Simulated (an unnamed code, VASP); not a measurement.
## Two plane-wave programs on ZnSe

```
CELL_PARAMETERS angstrom
0.00000 3.13432 2.77619
2.77619 0.00000 2.77619
2.77619 3.13432 0.00000
ATOMIC_POSITIONS crystal
Zn 0.00000 0.00000 0.00000
Se 0.75000 0.75000 0.75000
```

Alike in both runs: task single point; functional LDA; k mesh 10 × 10 × 10; occupations gaussian, width 0.05 eV; no spin polarisation.

|  | VASP | unnamed code |
| --- | --- | --- |
| version | VASP 6.6.1 | unnamed code |
| potentials or method | VASP PAW LDA potentials, release 64 (Zn, Se), cutoff 520 eV | scalar-relativistic, plane waves, PAW |
| valence electrons in the cell | 18 | 28 |

The unnamed code gave:

* gap on the k mesh at the Fermi level (eV): 0.55
* least direct gap on the mesh (eV): 0.55
* pressure (GPa): -6.5
* traceless stress, the component that is largest in VASP (GPa): -3.86

Q: Which values does VASP return?

A: gap on the k mesh at the Fermi level (eV): 0.59; least direct gap on the mesh (eV): 0.59; pressure (GPa): -6.2; traceless stress, the component that is largest in VASP (GPa): -3.84.

LDA's correlation is that of Perdew and Zunger in VASP and of Perdew and Wang (1992) in the unnamed code. VASP's potentials hold 18 valence electrons a cell and the unnamed code's 28, so a difference there can come from the potentials and not from the codes.

Run times:

|  | VASP | unnamed code |
| --- | --- | --- |
| wall time | not given | 7.2 s |
| run on | 1 core | 1 thread |
| processor | Intel Xeon 6975P-C (Granite Rapids) | Intel Xeon 6975P-C (Granite Rapids) |
| launch command | `mpirun -np 1 vasp_std > vasp.out` | `dft run input.yaml --threads 1 --pin off --max-ram 2048MiB --backend cpu --events-out ev --progress --plain --runs-dir out` |

Each run was timed once on a shared host, so it is rough. A time includes anything else that the run computed. The unnamed code was a development build. These times show the scale of the cost.
